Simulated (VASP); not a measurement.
# GaSb (Imm2) in VASP: a series of runs

Runs on GaSb. Level: PBE. Tasks: single point.

Program: VASP 6.6.1. These are calculated values, not measurements. Logs are shortened: lines on timing, memory, paths and dates and some standing lists are left out, and cuts for length are marked.

## (1) The cell of the first run

Symmetry: Imm2, No. 44, orthorhombic system. Conventional cell: a = 4.326 Å, b = 4.326 Å, c = 6.118 Å, α = 90.00°, β = 90.00°, γ = 90.00°. Within 3.4 Å of Ga (site symmetry mm2) lie 4 Sb at 2.59 to 2.71 Å. Within 3.4 Å of Sb (site symmetry mm2) lie 4 Ga at 2.59 to 2.71 Å.

## (2) Single point, PBE (all Ga atoms moved -0.100 Å, as atom 1 along Cartesian [0 0 1])

INCAR reads:

```
ALGO = Normal ; EDIFF = 1E-6
ENCUT = 500 ; GGA = PE
GGA_COMPAT = F ; ISIF = 2
ISMEAR = 0 ; LASPH = T
LCHARG = T ; LELF = T
LREAL = F ; LVHAR = T
LWAVE = F ; NBANDS = 16
NELM = 120 ; PREC = Accurate
SIGMA = 0.15
```

KPOINTS reads:

```
k-points
0
Gamma
  14 14 14
```

POSCAR reads:

```
GaSb
1.0
    0.0000000000      3.0590000000      3.0590000000
    3.0590000000      0.0000000000      3.0590000000
    3.0590000000      3.0590000000      0.0000000000
Ga Sb
1 1
Direct
   -0.0163452109     -0.0163452109      0.0163452109
    0.7500000000      0.7500000000      0.7500000000
```

Potentials or basis: VASP PAW PBE potentials, release 64 (Ga_d, Sb).

Launch:

```sh
$ cat potpaw_PBE.64/Ga_d/POTCAR potpaw_PBE.64/Sb/POTCAR > POTCAR
$ mpirun -np 1 vasp_std > vasp.out
```

OUTCAR:

```text
EDIFF = 1E-6
   ENCUT = 500
   GGA = PE
   ISIF = 2
   ISMEAR = 0
   LASPH = T
   LREAL = F
   NELM = 120
   PREC = Accurate

 ion  position               nearest neighbor table
   1  0.984  0.984  0.016-   2 2.59   2 2.59   2 2.71   2 2.71
   2  0.750  0.750  0.750-   1 2.59   1 2.59   1 2.71   1 2.71

  LATTYP: Found a face centered cubic cell.
 ALAT       =     6.1180000000

  Lattice vectors:

 A1 = (   0.0000000000,   3.0590000000,   3.0590000000)
 A2 = (   3.0590000000,   0.0000000000,   3.0590000000)
 A3 = (   3.0590000000,   3.0590000000,   0.0000000000)

Analysis of symmetry for initial positions (statically):
=====================================================================
 Subroutine PRICEL returns:
 Original cell was already a primitive cell.

 Routine SETGRP: Setting up the symmetry group for a
 face centered cubic supercell.

 Subroutine GETGRP returns: Found  4 space group operations
 (whereof  4 operations were pure point group operations)
 out of a pool of 48 trial point group operations.

The static configuration has the point symmetry C_2v.

Analysis of symmetry for dynamics (positions and initial velocities):
=====================================================================
 Subroutine PRICEL returns:
 Original cell was already a primitive cell.

 Routine SETGRP: Setting up the symmetry group for a
 face centered cubic supercell.

 Subroutine GETGRP returns: Found  4 space group operations
 (whereof  4 operations were pure point group operations)
 out of a pool of 48 trial point group operations.

The dynamic configuration has the point symmetry C_2v.

 Subroutine INISYM returns: Found  4 space group operations
 (whereof  4 operations are pure point group operations),
 and found     1 'primitive' translations

----------------------------------------------------------------------------------------

                                     Primitive cell

  volume of cell :      57.2491

  direct lattice vectors                    reciprocal lattice vectors
     0.000000000  3.059000000  3.059000000    -0.163452109  0.163452109  0.163452109
     3.059000000  0.000000000  3.059000000     0.163452109 -0.163452109  0.163452109
     3.059000000  3.059000000  0.000000000     0.163452109  0.163452109 -0.163452109

  length of vectors
     4.326079287  4.326079287  4.326079287     0.283107357  0.283107357  0.283107357

  position of ions in fractional coordinates (direct lattice)
     0.983654789  0.983654789  0.016345211
     0.750000000  0.750000000  0.750000000

  ion indices of the primitive-cell ions
   primitive index   ion index
                 1           1
                 2           2

----------------------------------------------------------------------------------------

 KPOINTS: k-points

Automatic generation of k-mesh.
 Grid dimensions read from file:
 generate k-points for:   14   14   14

 Generating k-lattice:

  Cartesian coordinates                     Fractional coordinates (reciprocal lattice)
    -0.011675151  0.011675151  0.011675151     0.071428571  0.000000000  0.000000000
     0.011675151 -0.011675151  0.011675151     0.000000000  0.071428571  0.000000000
     0.011675151  0.011675151 -0.011675151     0.000000000  0.000000000  0.071428571

  Length of vectors
     0.020221954  0.020221954  0.020221954

  Shift w.r.t. Gamma in fractional coordinates (k-lattice)
     0.000000000  0.000000000  0.000000000

 Subroutine IBZKPT returns following result:
 ===========================================

 Found    428 irreducible k-points:

 Following reciprocal coordinates:
            Coordinates               Weight
  0.000000  0.000000  0.000000      1.000000
  0.071429  0.000000  0.000000      4.000000
  0.000000  0.000000  0.071429      4.000000
  0.142857  0.000000  0.000000      4.000000
  0.000000  0.000000  0.142857      4.000000
  0.214286  0.000000  0.000000      4.000000
[... 16 lines left out ...]
  0.000000  0.214286  0.071429      8.000000
  0.071429  0.000000  0.214286      8.000000
 [... further k-points ...]
   k-points           NKPTS =    428   k-points in BZ     NKDIM =    428   number of bands    NBANDS=     16
   number of dos      NEDOS =    301   number of ions     NIONS =      2
   total plane-waves  NPLWV =  32768
   dimension x,y,z NGX =    32 NGY =   32 NGZ =   32
   dimension x,y,z NGXF=    64 NGYF=   64 NGZF=   64
   ions per type =               1   1
   NGX,Y,Z   is equivalent  to a cutoff of  12.30, 12.30, 12.30 a.u.
   NGXF,Y,Z  is equivalent  to a cutoff of  24.59, 24.59, 24.59 a.u.
 SYSTEM =  unknown system
   PREC   = accura    normal or accurate (medium, high low for compatibility)
   ISTART =      0    job   : 0-new  1-cont  2-samecut
   ICHARG =      2    charge: 1-file 2-atom 10-const
   ISPIN  =      1    spin polarized calculation?
   LNONCOLLINEAR =      F non collinear calculations
   LSORBIT =      F    spin-orbit coupling
   LASPH  =      T    aspherical Exc in radial PAW
   ENCUT  =  500.0 eV  36.75 Ry    6.06 a.u.   7.89  7.89  7.89*2*pi/ulx,y,z
   NELM   =    120;   NELMIN=  2; NELMDL= -5     # of ELM steps
   EDIFF  = 0.1E-05   stopping-criterion for ELM
   LREAL  =      F    real-space projection
   EDIFFG = 0.1E-04   stopping-criterion for IOM
   NSW    =      0    number of steps for IOM
   IBRION =     -1    ionic relax: 0-MD 1-quasi-New 2-CG
   NFREE  =      0    steps in history (QN), initial steepest desc. (CG)
   ISIF   =      2    stress and relaxation
   ISYM   =      2    0-nonsym 1-usesym 2-fastsym
   POTIM  = 0.5000    time-step for ionic-motion
   TEBEG  =    0.0;   TEEND  =   0.0 temperature during run
   PSTRESS=    0.0 pullay stress
   NELECT =      18.0000    total number of electrons
   NUPDOWN=      -1.0000    fix difference up-down
   EMIN   =  10.00;   EMAX   =-10.00  energy-range for DOS
   EFERMI =   0.00;   METHOD = LEGACY
   ISMEAR =     0;   SIGMA  =   0.15  broadening in eV -4-tet -1-fermi 0-gaus
   EFERMI_NEDOS =   21; number of points for ismear=-14 and -15
   IALGO  =     38    algorithm
   IMIX   =      4    mixing-type and parameters
     AMIX     =   0.40;   BMIX     =  1.00
     AMIX_MAG =   1.60;   BMIX_MAG =  1.00
  volume/ion in A,a.u.               =      28.62       193.17
  Fermi-wavevector in a.u.,A,eV,Ry     =   1.113208  2.103657 16.860766  1.239231
  Thomas-Fermi vector in A             =   2.249790
   LORBIT       =      0    0 simple, 1 ext, 2 COOP (PROOUT), +10 PAW based schemes
   GGA     = PE    functional components
   LHFCALC =     F    Hartree Fock is set to
   AEXX    =    0.0000 exact exchange contribution
   IVDW    =     0    specifies the selected vdW correction
   LEPSILON=     F    determine dielectric tensor
   LRPA    =     F    only Hartree local field effects (RPA)
 non-spin polarized calculation
 Gauss-broadening in eV      SIGMA  =   0.15
  energy-cutoff  :      500.00
  volume of cell :       57.25
 maximum number of plane-waves:      1468
   NGX = 15   NGY = 15   NGZ = 15

 number of electron      17.9999987 magnetization

 Free energy of the ion-electron system (eV)
  ---------------------------------------------------
  ext. energy  EPLUGINS =         0.00000000
  ---------------------------------------------------
  free energy    TOTEN  =        -7.31254250 eV

  energy without entropy =       -7.31210846  energy(sigma->0) =       -7.31232548

 E-fermi :   5.1031     XC(G=0):  -9.0909

 val. band max:        5.0588869767   @ k =   0.0714   0.0714   0.1429
 cond. band min:       5.1441743138   @ k =   0.5000   0.0000   0.0000
 fundamental gap:      0.0852873371
 Fermi energy:         5.1031010156

 k-point     1 :       0.0000    0.0000    0.0000
  band No.  band energies     occupation
      1     -10.1877      2.00000
      2     -10.1832      2.00000
      3     -10.1711      2.00000
      4     -10.1294      2.00000
      5     -10.1292      2.00000
      6      -6.6135      2.00000
[... 8 lines left out ...]
     15      13.4581      0.00000
     16      13.4692      0.00000

 k-point     2 :       0.0714    0.0000    0.0000
  band No.  band energies     occupation
      1     -10.1871      2.00000
      2     -10.1838      2.00000
      3     -10.1715      2.00000
      4     -10.1295      2.00000
      5     -10.1292      2.00000
      6      -6.5621      2.00000
[... 8 lines left out ...]
     15      13.0537      0.00000
     16      13.0692      0.00000

 k-point     3 :       0.0000    0.0000    0.0714
  band No.  band energies     occupation
      1     -10.1891      2.00000
      2     -10.1822      2.00000
      3     -10.1705      2.00000
      4     -10.1295      2.00000
      5     -10.1294      2.00000
      6      -6.5600      2.00000
[... 8 lines left out ...]
     15      12.9949      0.00000
     16      13.0392      0.00000

 k-point     4 :       0.1429    0.0000    0.0000
  band No.  band energies     occupation
      1     -10.1863      2.00000
      2     -10.1854      2.00000
      3     -10.1717      2.00000
      4     -10.1296      2.00000
      5     -10.1292      2.00000
      6      -6.4103      2.00000
[... 8 lines left out ...]
     15      12.6071      0.00000
     16      12.6302      0.00000
[... 324 lines left out ...]
 k-point    22 :       0.2143    0.0714    0.0000
  band No.  band energies     occupation
      1     -10.1929      2.00000
      2     -10.1825      2.00000
      3     -10.1685      2.00000
      4     -10.1303      2.00000
      5     -10.1290      2.00000
      6      -6.2084      2.00000
[... 8 lines left out ...]
     15      12.2940      0.00000
     16      13.0121      0.00000

 k-point    23 :       0.0000    0.2143    0.0714
  band No.  band energies     occupation
      1     -10.1914      2.00000
      2     -10.1813      2.00000
      3     -10.1716      2.00000
      4     -10.1306      2.00000
      5     -10.1285      2.00000
      6      -6.2122      2.00000
[... 8 lines left out ...]
     15      12.4079      0.00000
     16      13.0780      0.00000

 k-point    24 :       0.0714    0.0000    0.2143
  band No.  band energies     occupation
      1     -10.1975      2.00000
      2     -10.1758      2.00000
      3     -10.1675      2.00000
      4     -10.1309      2.00000
      5     -10.1292      2.00000
      6      -6.1939      2.00000
[... 8 lines left out ...]
     15      12.3608      0.00000
     16      12.9144      0.00000

 [... further k-points ...]

------------------------ aborting loop because EDIFF is reached ----------------------------------------

  FORCE on cell =-STRESS in cart. coord.  units (eV):
  Direction    XX          YY          ZZ          XY          YZ          ZX
  --------------------------------------------------------------------------------------
  -------------------------------------------------------------------------------------
  Total        0.9642564      0.9642564      0.8691044      0.7751048      0.0000000      0.0000000
  in kB       26.9857633     26.9857633     24.3228304     21.6921480      0.0000000      0.0000000
  external PRESSURE =      26.0981190 kB  Pullay stress =       0.0000000 kB

 VOLUME and BASIS-vectors are now :
 -----------------------------------------------------------------------------
  energy-cutoff  :      500.00
  volume of cell :       57.25
      direct lattice vectors                 reciprocal lattice vectors
     0.000000000  3.059000000  3.059000000    -0.163452109  0.163452109  0.163452109
     3.059000000  0.000000000  3.059000000     0.163452109 -0.163452109  0.163452109
     3.059000000  3.059000000  0.000000000     0.163452109  0.163452109 -0.163452109

 POSITION                                       TOTAL-FORCE (eV/Angst)
 -----------------------------------------------------------------------------------
      3.05900      3.05900      6.01800         0.000000      0.000000      0.809053
      4.58850      4.58850      4.58850        -0.000000     -0.000000     -0.809053
 -----------------------------------------------------------------------------------
    total drift:                               -0.000000     -0.000000     -0.000266

  FREE ENERGIE OF THE ION-ELECTRON SYSTEM (eV)
  ---------------------------------------------------
  free  energy   TOTEN  =        -7.3125424990 eV

  energy  without entropy=       -7.3121084612  energy(sigma->0) =       -7.31232548
```

It took 6.4 min on 1 thread of Oxide Virtual Turin-like, shared host; peak memory 0.45 GiB.

What came out:

* Free energy: -7.3125 eV
* Pressure: 2.6 GPa
* Largest force: 0.809 eV/Å
* Band gap on the k mesh: 0.09 eV (least direct gap 0.22 eV)

Forces on the atoms (eV/Å):
```
Ga   0.000  0.000  0.809
Sb   0.000  0.000 -0.809
```

Stress tensor (GPa, compression positive):
```
2.70 2.17 0.00
2.17 2.70 0.00
0.00 0.00 2.43
```

Caveat: the cell differs from its parent crystal (all Ga atoms moved -0.100 Å, as atom 1 along Cartesian [0 0 1]); semilocal functionals underestimate gaps, and a narrow one can read as zero; spin-orbit coupling is left out, which moves the levels of the heavy elements.

## (3) Single point, PBE (all Ga atoms moved +0.075 Å, as atom 1 along Cartesian [0 0 1])

INCAR reads:

```
SYSTEM = GaSb
ALGO = Normal ; EDIFF = 1E-6
ENCUT = 500 ; GGA = PE
GGA_COMPAT = .False. ; ISIF = 2
ISMEAR = 0 ; LASPH = .True.
LCHARG = .True. ; LELF = .True.
LREAL = .False. ; LVHAR = .True.
LWAVE = .False. ; NBANDS = 16
NELM = 120 ; PREC = Accurate
SIGMA = 0.15
```

KPOINTS reads:

```
k-points
0
Gamma
  14 14 14
  0 0 0
```

POSCAR: that of step 2 with these lines changed.

```diff
@@ -8,3 +8,3 @@
 Direct
-   -0.0163452109     -0.0163452109      0.0163452109
+    0.0122589081      0.0122589081     -0.0122589081
     0.7500000000      0.7500000000      0.7500000000
```

Potentials or basis: VASP PAW PBE potentials, release 64 (Ga_d, Sb).

Launch:

```sh
$ cat potpaw_PBE.64/Ga_d/POTCAR potpaw_PBE.64/Sb/POTCAR > POTCAR
$ mpirun -np 1 vasp_std > vasp.out
```

Run time: 7 min. Hardware: 1 thread of Oxide Virtual Turin-like, shared host; peak memory 0.45 GiB.

The run converged. Its results:

```
Free energy            : -7.3303 eV
Pressure               : 2.5 GPa
Largest force          : 0.610 eV/Å
Band gap on the k mesh : 0.09 eV (least direct gap 0.16 eV)
```

Forces in eV/Å, atoms in the order of the input:
```
Ga   0.000  0.000 -0.610
Sb   0.000  0.000  0.610
```

Stress tensor (GPa, compression positive):
```
 2.57 -1.62  0.00
-1.62  2.57  0.00
 0.00  0.00  2.42
```

Levels at points of the mesh, in eV from the valence-band top:
```
           k point  band 5  band 6  band 7  band 8  band 9  band 10  band 11  band 12  band 13  band 14
(0.00, 0.00, 0.00)  -15.11  -11.60   -0.36   -0.13   -0.07     0.09     2.50     2.64     2.83     5.68
(0.50, 0.00, 0.00)  -15.11   -9.92   -6.65   -1.40   -1.13     0.38     3.47     3.87     6.39     9.13
(0.00, 0.00, 0.50)  -15.11  -10.04   -6.33   -1.44   -1.14     0.18     3.38     3.78     6.29     9.30
(0.50, 0.50, 0.00)  -15.11   -9.16   -6.91   -2.78   -2.62     0.71     1.20     8.44     8.69     9.88
(0.00, 0.50, 0.50)  -15.11   -9.15   -6.95   -2.69   -2.69     0.78     1.12     8.57     8.57     9.92
```

Caveat: the cell differs from its parent crystal (all Ga atoms moved +0.075 Å, as atom 1 along Cartesian [0 0 1]); semilocal functionals underestimate gaps, and a narrow one can read as zero; spin-orbit coupling is left out, which moves the levels of the heavy elements.

## (4) Single point, PBE (all Ga atoms moved +0.087 Å, as atom 1 along Cartesian [0 0 1])

INCAR reads:

```
SYSTEM = GaSb
ALGO     = Normal         ! electronic algorithm
EDIFF    = 1E-6           ! SCF threshold, eV
ENCUT    = 500            ! plane-wave cutoff, eV
GGA      = PE             ! functional
GGA_COMPAT= .False.      
ISIF     = 2              ! what is computed and relaxed
ISMEAR   = 0              ! smearing method
LASPH    = .True.         ! aspherical terms in the spheres
LCHARG   = .False.        ! write CHGCAR
LREAL    = .False.        ! projectors in reciprocal space
LWAVE    = .False.        ! write WAVECAR
NBANDS   = 16             ! bands
NELM     = 120            ! most SCF steps
PREC     = Accurate       ! precision mode
SIGMA    = 0.15           ! smearing width, eV
```

KPOINTS is that of step 3.

POSCAR: that of step 3 with these lines changed.

```diff
@@ -8,3 +8,3 @@
 Direct
-    0.0122589081      0.0122589081     -0.0122589081
+    0.0143020595      0.0143020595     -0.0143020595
     0.7500000000      0.7500000000      0.7500000000
```

Launch:

```sh
$ cat potpaw_PBE.64/Ga_d/POTCAR potpaw_PBE.64/Sb/POTCAR > POTCAR
$ mpirun -np 1 vasp_std > vasp.out
```

Wall time 6.1 min (1 thread of Oxide Virtual Turin-like, shared host); peak memory 0.45 GiB.

The run converged. Its results:

```
Free energy            : -7.3220 eV
Pressure               : 2.6 GPa
Largest force          : 0.710 eV/Å
Band gap on the k mesh : 0.09 eV (least direct gap 0.19 eV)
```

Forces in eV/Å, atoms in the order of the input:
```
Ga   0.000  0.000 -0.710
Sb   0.000  0.000  0.710
```

Stress tensor (GPa, compression positive):
```
 2.63 -1.89  0.00
-1.89  2.63  0.00
 0.00  0.00  2.42
```

Levels at points of the mesh, in eV from the valence-band top:
| k point | band 5 | band 6 | band 7 | band 8 | band 9 | band 10 | band 11 | band 12 | band 13 | band 14 |
| --- | --- | --- | --- | --- | --- | --- | --- | --- | --- | --- |
| (0.00, 0.00, 0.00) | -15.15 | -11.64 | -0.43 | -0.17 | -0.10 | 0.09 | 2.44 | 2.61 | 2.83 | 5.64 |
| (0.50, 0.00, 0.00) | -15.15 | -9.95 | -6.71 | -1.45 | -1.14 | 0.36 | 3.41 | 3.88 | 6.36 | 9.07 |
| (0.00, 0.00, 0.50) | -15.15 | -10.08 | -6.34 | -1.50 | -1.16 | 0.13 | 3.31 | 3.77 | 6.25 | 9.27 |
| (0.50, 0.50, 0.00) | -15.15 | -9.20 | -6.94 | -2.83 | -2.64 | 0.65 | 1.19 | 8.38 | 8.68 | 9.82 |
| (0.00, 0.50, 0.50) | -15.15 | -9.19 | -6.98 | -2.72 | -2.72 | 0.74 | 1.08 | 8.54 | 8.54 | 9.88 |

Caveat: the cell differs from its parent crystal (all Ga atoms moved +0.087 Å, as atom 1 along Cartesian [0 0 1]); semilocal functionals underestimate gaps, and a narrow one can read as zero; spin-orbit coupling is left out, which moves the levels of the heavy elements. A k mesh can miss the band edges.

## (5) Summary

| cell | gap on the mesh (eV) | pressure (GPa) | largest force (eV/Å) |
| --- | --- | --- | --- |
| as given, atomic positions A | 0.09 | 2.6 | 0.81 |
| as given, atomic positions B | 0.09 | 2.5 | 0.61 |
| as given, atomic positions C | 0.09 | 2.6 | 0.71 |

Alike in all rows: task single point; level PBE; potentials or basis VASP PAW PBE potentials, release 64 (Ga_d, Sb); no spin polarisation; k mesh 14 × 14 × 14; cutoff (eV) 500; smearing gaussian 0.15 eV.

Caveats: semilocal functionals underestimate gaps, and a narrow one can read as zero; spin-orbit coupling is left out, which moves the levels of the heavy elements.

Absolute energies hang on the potentials; compare differences alone.
